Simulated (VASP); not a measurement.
Wanted: the native input for a VASP 6.6.1 run.

```
Task                               : single point
Functional                         : r2SCANh
Potentials or basis                : VASP PAW PBE potentials, release 64 (Ti_sv, O)
Cutoff                             : 580 eV
k mesh                             : 2 × 2 × 1, shifted
Occupations                        : fermi-dirac, width 0.01 eV
Spin                               : no spin polarisation
Dipole correction                  : no
Grid for exact exchange (PRECFOCK) : Normal
Further INCAR settings             : ALGO = Normal; EDIFF = 1e-06; NBANDS = 33
Share of exact exchange            : 0.1
```

The system is TiO2.

```
Ti O
1.0
     0.00000   -3.79850    0.00000
     3.79850    0.00000    0.00000
    -1.89925    1.89925    4.85157
Ti O
2 4
Direct
  0.75757 0.24243 0.50000
  0.99243 0.00757 0.00000
  0.94907 0.45649 0.91253
  0.20649 0.19907 0.41253
  0.54351 0.05093 0.08747
  0.80093 0.79351 0.58747
```

These files were run (other wordings do the same):

POSCAR

```
TiO2
1.0
    0.0000000000     -3.7985033750      0.0000000000
    3.7985033750      0.0000000000      0.0000000000
   -1.8992516900      1.8992516900      4.8515712600
Ti O
2 4
Direct
    0.7575692916      0.2424307084      0.5000000000
    0.9924307084      0.0075692916      0.0000000000
    0.9490688622      0.4564928695      0.9125258466
    0.2064928695      0.1990688622      0.4125258466
    0.5435071305      0.0509311378      0.0874741534
    0.8009311378      0.7935071305      0.5874741534
```

INCAR.step1

```
ALGO = Normal
EDIFF = 1E-5
ENCUT = 580
GGA = PE
GGA_COMPAT = False
ISIF = 2
ISMEAR = -1
LASPH = True
LCHARG = False
LREAL = False
LWAVE = True
NBANDS = 33
NELM = 120
PREC = Accurate
SIGMA = 0.01
```

INCAR.step2

```
AEXX = 0.1
ALGO = Normal
EDIFF = 1E-6
ENCUT = 580
GGA_COMPAT = False
ISIF = 2
ISMEAR = -1
ISTART = 1
LASPH = True
LCHARG = False
LHFCALC = True
LMIXTAU = True
LREAL = False
LWAVE = False
METAGGA = R2SCAN
NBANDS = 33
NELM = 120
PREC = Accurate
PRECFOCK = Normal
SIGMA = 0.01
```

KPOINTS

```
Automatic mesh
0
Gamma
  2 2 1
  0.25 0.25 0.25
```

Potentials or basis: VASP PAW PBE potentials, release 64 (Ti_sv, O).

The run is started by

```sh
$ cat potpaw_PBE.64/Ti_sv/POTCAR potpaw_PBE.64/O/POTCAR > POTCAR
$ cp INCAR.step1 INCAR
$ mpirun -np 1 vasp_std > vasp.out
$ cp INCAR.step2 INCAR
$ mpirun -np 1 vasp_std > vasp.out
```

It gave:

```
Pressure               : -6.0 GPa
Largest force          : 0.124 eV/Å
Band gap on the k mesh : 4.21 eV (least direct gap 4.55 eV)
```

Caveat: the k points lie up to 0.64 Å⁻¹ apart; the PAW data sets were made with another functional, which shifts forces and pressure a little; a shifted mesh leaves out Γ, where band edges can lie.

Run time: 2.6 min on 1 thread of AMD EPYC 7R13 Processor (Zen 3) (shared host), peak memory 0.2 GiB.
